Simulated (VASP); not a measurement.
# ZnSnN2 (P1) in VASP: single point with r2SCAN

Aim: the single point of ZnSnN2 with r2SCAN.

All numbers are computed with VASP 6.6.1; they aren't measurements. Logs are shortened: lines on timing, memory, paths and dates and some standing lists are left out, and cuts for length are marked.

### 1 The cell of the first run

The typed cell holds 32 atoms: a = 6.413 Å, b = 6.413 Å, c = 8.628 Å, α = 90.00°, β = 90.00°, γ = 90.00°.

### 2 Single point, r2SCAN

POSCAR reads:

```
ZnSnN2
1.0
    6.4131212297      0.0000000000      0.0000000000
    0.0000000000      6.4131212297      0.0000000000
    0.0000000000      0.0000000000      8.6284541642
Zn N Sn
8 16 8
Direct
   -0.0170319562     -0.0277398467      0.0070534071
   -0.0029718758      0.0071227408      0.5036469937
   -0.0056808532      0.5069392708      0.0013144881
    0.0069446683      0.4975889096      0.4928587345
    0.5064360837      0.0042088710     -0.0051994250
    0.5068893731      0.0002925253      0.4932447828
    0.5057888170      0.4983068128     -0.0017291626
    0.5144674304      0.5126419542      0.5078268849
    0.0045035793     -0.0016558240      0.2600362657
    0.2458035555      0.2457620780     -0.0035524324
    0.0037597917     -0.0101978425      0.7493350346
    0.2320901082      0.2388292604      0.5122520113
   -0.0009009653      0.4777888785      0.2580197979
    0.2333784044      0.7439927968     -0.0026696555
   -0.0103517457      0.5013554063      0.7456208120
    0.2731849184      0.7092663365      0.5026001086
    0.4851561180     -0.0234859119      0.2492279566
    0.7639398702      0.2331629087      0.0021695659
    0.5298289052      0.0072831931      0.7498078887
    0.7512267159      0.2657185073      0.5039134377
    0.5074929794      0.4943282509      0.2497701163
    0.7369283740      0.7382891778      0.0081425941
    0.5048794314      0.5069257049      0.7444496868
    0.7550445137      0.7602033121      0.4984676187
    0.2508171828      0.2513270750      0.2450292903
    0.2510133432      0.2473238760      0.7449204548
    0.2520565170      0.7691630679      0.2560269728
    0.2418432374      0.7414586174      0.7470318411
    0.7455815708      0.2478150565      0.2519938055
    0.7604060216      0.2504006930      0.7470539771
    0.7485391010      0.7499200199      0.2495734414
    0.7424508020      0.7567405677      0.7516281453
```

INCAR.step1 reads:

```
SYSTEM = ZnSnN2
  PREC = Accurate
  ENCUT = 520
  ISMEAR = -1
  SIGMA = 0.069
  LREAL = Auto
  LASPH = .True.
  NELM = 80
  NBANDS = 166
  GGA = PE
  ALGO = Normal
  EDIFF = 1E-4
  LWAVE = .True.
  LCHARG = .False.
  LUSENCCL = .False.
```

INCAR.step2 reads:

```
SYSTEM = ZnSnN2
  PREC = Accurate
  ENCUT = 520
  EDIFF = 1E-6
  ISMEAR = -1
  SIGMA = 0.069
  LREAL = Auto
  LASPH = .True.
  NELM = 80
  ALGO = Normal
  ISIF = 2
  LWAVE = .False.
  LCHARG = .False.
  METAGGA = R2SCAN
  LMIXTAU = .True.
  NBANDS = 166
  ISTART = 1
  LUSENCCL = .False.
```

KPOINTS reads:

```
regular mesh
0
Gamma
  2 2 2
  0 0 0
```

Potentials or basis: VASP PAW PBE potentials, release 64 (Zn, N, Sn_d).

On the command line:

```sh
$ cat potpaw_PBE.64/Zn/POTCAR potpaw_PBE.64/N/POTCAR potpaw_PBE.64/Sn_d/POTCAR > POTCAR
$ cp INCAR.step1 INCAR
$ mpirun -np 1 vasp_std > vasp.out
$ cp INCAR.step2 INCAR
$ mpirun -np 1 vasp_std > vasp.out
```

OUTCAR:

```text
SYSTEM = ZnSnN2
   PREC = Accurate
   ENCUT = 520
   EDIFF = 1E-6
   ISMEAR = -1
   LREAL = Auto
   LASPH = .True.
   NELM = 80
   ISIF = 2
   METAGGA = R2SCAN
   ISTART = 1

 ion  position               nearest neighbor table
   1  0.983  0.972  0.007-  14 2.17  22 2.18  18 2.19   9 2.19  11 2.23  31 2.94   3 2.99  32 3.02
                            27 3.05  29 3.15  28 3.16  30 3.20  25 3.22  26 3.34
   2  0.997  0.007  0.504-   9 2.10  12 2.12  11 2.12  24 2.22  20 2.29  30 3.02  26 3.06  27 3.09
                            29 3.11  28 3.13  32 3.13  31 3.17  25 3.18
   3  0.994  0.507  0.001-  14 2.16  15 2.21  22 2.22  13 2.22  18 2.29  10 2.33   1 2.99  31 3.08
                            28 3.10  30 3.13  25 3.13  32 3.13  29 3.16  26 3.22  27 3.22
   4  0.007  0.498  0.493-  13 2.03  16 2.18  15 2.18  12 2.21  20 2.22  24 2.33  25 3.08  28 3.09
                            27 3.11  29 3.11  26 3.12  31 3.13  30 3.13  32 3.26
   5  0.506  0.004  0.995-  19 2.12  17 2.21  18 2.21  22 2.26  10 2.28  32 3.04  30 3.12  29 3.12
                            26 3.12  25 3.14  31 3.15  27 3.16  28 3.21
   6  0.507  0.000  0.493-  17 2.12  24 2.21  19 2.22  20 2.32  12 2.34  16 2.40  27 3.01  29 3.03
                            31 3.07  32 3.11  25 3.14  26 3.15  30 3.16  28 3.23
   7  0.506  0.498  0.998-  22 2.14  21 2.17  23 2.19  10 2.32  14 2.35  18 2.37  32 3.10  25 3.12
                            31 3.12  29 3.12  30 3.15  28 3.16  26 3.17  27 3.26
   8  0.514  0.513  0.508-  16 2.00  23 2.04  20 2.19  24 2.22  21 2.23  32 3.00  28 3.08  31 3.09
                            30 3.09  26 3.15  29 3.16  27 3.20  25 3.29
   9  0.005  0.998  0.260-   2 2.10  27 2.16   1 2.19  25 2.27  31 2.29  29 2.31
  10  0.246  0.246  0.996-  25 2.15  26 2.17   5 2.28   7 2.32   3 2.33
  11  0.004  0.990  0.749-   2 2.12  28 2.21   1 2.23  32 2.25  30 2.29  26 2.29
  12  0.232  0.239  0.512-  26 2.01   2 2.12   4 2.21  25 2.31   6 2.34
  13  0.999  0.478  0.258-   4 2.03  25 2.17  29 2.20   3 2.22  31 2.37  27 2.47
  14  0.233  0.744  0.997-   3 2.16  28 2.16   1 2.17  27 2.24   7 2.35
  15  0.990  0.501  0.746-  30 2.18   4 2.18   3 2.21  28 2.23  32 2.28  26 2.34
[... 11 lines left out ...]
  26  0.251  0.247  0.745-  12 2.01  10 2.17  11 2.29  23 2.33  15 2.34  19 2.36   2 3.06   4 3.12
                             5 3.12  30 3.15   6 3.15   8 3.15   7 3.17  28 3.17   3 3.22  28 3.24
  27  0.252  0.769  0.256-  17 2.00   9 2.16  16 2.17  14 2.24  21 2.41  13 2.47   6 3.01   1 3.05
                             2 3.09  25 3.09   4 3.11   5 3.16  31 3.19   8 3.20   3 3.22  31 3.23
  28  0.242  0.741  0.747-  16 2.13  14 2.16  11 2.21  15 2.23  23 2.26  19 2.51   8 3.08   4 3.09
                             3 3.10   2 3.13   1 3.16   7 3.16  26 3.17  32 3.20   5 3.21  32 3.21
  29  0.746  0.248  0.252-  18 2.16  20 2.18  13 2.20  21 2.20   9 2.31  17 2.41   6 3.03   4 3.11
                             2 3.11   5 3.12   7 3.12   1 3.15   8 3.16   3 3.16  25 3.17  31 3.19
  30  0.760  0.250  0.747-  20 2.10  19 2.15  15 2.18  18 2.20  11 2.29  23 2.32   2 3.02   8 3.09
                             5 3.12   3 3.13   4 3.13   7 3.15  26 3.15   6 3.16  32 3.17   1 3.20
  31  0.749  0.750  0.250-  22 2.09  24 2.15  17 2.23  21 2.25   9 2.29  13 2.37   1 2.94   6 3.07
                             3 3.08   8 3.09   7 3.12   4 3.13   5 3.15   2 3.17  27 3.19  29 3.19
[... 201 lines left out ...]
     AMIX     =   0.40;   BMIX     =  1.00
     AMIX_MAG =   1.60;   BMIX_MAG =  1.00
  volume/ion in A,a.u.               =      11.09        74.84
  Fermi-wavevector in a.u.,A,eV,Ry     =   1.527033  2.885674 31.726461  2.331829
  Thomas-Fermi vector in A             =   2.634985
   LORBIT       =      0    0 simple, 1 ext, 2 COOP (PROOUT), +10 PAW based schemes
   METAGGA = R2SCAN    functional components
   LHFCALC =     F    Hartree Fock is set to
   AEXX    =    0.0000 exact exchange contribution
   IVDW    =     0    specifies the selected vdW correction
   LEPSILON=     F    determine dielectric tensor
   LRPA    =     F    only Hartree local field effects (RPA)
 non-spin polarized calculation
  energy-cutoff  :      520.00
  volume of cell :      354.87
 maximum number of plane-waves:      9600
 NGX is ok and might be reduce to    48
   NGX = 23   NGY = 23   NGZ = 33

 number of electron     287.9999991 magnetization

 Free energy of the ion-electron system (eV)
  ---------------------------------------------------
  ext. energy  EPLUGINS =         0.00000000
  ---------------------------------------------------
  free energy    TOTEN  =      -406.46481786 eV

  energy without entropy =     -406.38767747  energy(sigma->0) =     -406.42624766

 E-fermi :   8.2816     XC(G=0): -13.2704

 val. band max:        8.2742845062   @ k =   0.0000   0.0000   0.0000
 cond. band min:       8.8876999851   @ k =   0.0000   0.0000   0.5000
 fundamental gap:      0.6134154789
 Fermi energy:         8.2815937339

 k-point     1 :       0.0000    0.0000    0.0000
  band No.  band energies     occupation
      1     -15.0527      2.00000
      2     -14.9175      2.00000
      3     -14.8167      2.00000
      4     -14.7435      2.00000
      5     -14.7237      2.00000
      6     -14.7119      2.00000
[... 1261 lines left out ...]
    155      13.7752      0.00000
    156      13.8962      0.00000
 [bands above 156 left out]

------------------------ aborting loop because EDIFF is reached ----------------------------------------

  FORCE on cell =-STRESS in cart. coord.  units (eV):
  Direction    XX          YY          ZZ          XY          YZ          ZX
  --------------------------------------------------------------------------------------
  -------------------------------------------------------------------------------------
  Total        9.7841111      9.1278339      4.8294021      1.8268830     -0.3636143     -0.0704234
  in kB       44.1733221     41.2103605     21.8037933      8.2480145     -1.6416464     -0.3179477
  external PRESSURE =      35.7291586 kB  Pullay stress =       0.0000000 kB

 VOLUME and BASIS-vectors are now :
 -----------------------------------------------------------------------------
  energy-cutoff  :      520.00
  volume of cell :      354.87
      direct lattice vectors                 reciprocal lattice vectors
     6.413121230  0.000000000  0.000000000     0.155930313  0.000000000  0.000000000
     0.000000000  6.413121230  0.000000000     0.000000000  0.155930313  0.000000000
     0.000000000  0.000000000  8.628454164     0.000000000  0.000000000  0.115895615

 POSITION                                       TOTAL-FORCE (eV/Angst)
 -----------------------------------------------------------------------------------
      6.30389      6.23522      0.06086         0.686572      0.924358     -0.586995
      6.39406      0.04568      4.34570        -0.284714     -0.034232     -0.038320
      6.37669      3.25106      0.01134         0.356543     -0.622816      0.063527
      0.04454      3.19110      4.25261        -0.102187      0.050584      0.540421
      3.24784      0.02699      8.58359        -0.466879      0.160792      0.028791
      3.25074      0.00188      4.25594        -0.020468      0.159949      0.871645
[... 24 lines left out ...]
      4.80047      4.80933      2.15343         0.161043     -0.832666      0.970504
      4.76143      4.85307      6.48539         0.723899     -0.727920     -0.414649
 -----------------------------------------------------------------------------------
    total drift:                               -0.098300     -0.014088     -0.020919

  FREE ENERGIE OF THE ION-ELECTRON SYSTEM (eV)
  ---------------------------------------------------
  free  energy   TOTEN  =      -406.4648178580 eV

  energy  without entropy=     -406.3876774664  energy(sigma->0) =     -406.42624766
```

It took 3.4 min on 1 × NVIDIA H100 80GB with 1 thread of AMD EPYC 7R13 (Zen 3), shared host; peak memory 1.6 GiB.

What came out:

```
Free energy            : -406.4648 eV
Pressure               : 3.6 GPa
Largest force          : 3.143 eV/Å
Band gap on the k mesh : 0.05 eV
```

Forces on the atoms (eV/Å):
```
Zn   0.687  0.924 -0.587
Zn  -0.285 -0.034 -0.038
Zn   0.357 -0.623  0.064
Zn  -0.102  0.051  0.540
Zn  -0.467  0.161  0.029
Zn  -0.020  0.160  0.872
Zn  -0.519 -0.172  0.140
Zn   0.351 -0.533 -0.797
N   -0.367 -0.250 -0.330
N    0.746  0.084 -0.247
N    0.046  0.107  0.053
N    0.555 -0.873 -1.843
N    0.105  0.994 -0.777
N    0.046  0.079  0.409
N    0.291  0.026  0.387
N   -0.693  1.120 -0.330
N    1.655  2.261  0.010
N   -0.338  0.033  0.109
N   -1.553 -0.092 -0.053
N   -0.606 -0.429 -0.905
N   -0.503 -0.460 -0.146
N    0.204  0.105 -0.638
N   -0.113 -0.338  1.183
N    0.236  0.341 -0.299
Sn  -0.197  0.827  0.199
Sn   0.362 -0.123  1.805
Sn  -1.190 -2.888 -0.351
Sn   0.124  0.219  0.316
Sn   0.582  0.639  0.002
Sn  -0.280  0.247  0.668
Sn   0.161 -0.833  0.971
Sn   0.724 -0.728 -0.415
```

Stress tensor (GPa, compression positive):
```
 4.42  0.82 -0.03
 0.82  4.12 -0.16
-0.03 -0.16  2.18
```

Caveat: the k points lie up to 0.49 Å⁻¹ apart; the smearing spreads over this small gap; the atoms stand as in a frame of molecular dynamics; semilocal functionals underestimate gaps, and a narrow one can read as zero; the PAW data sets were made with another functional, which shifts forces and pressure a little; spin-orbit coupling is left out, which moves the levels of the heavy elements.

The gap in the log of VASP goes by the Fermi energy; the results here count the filled bands.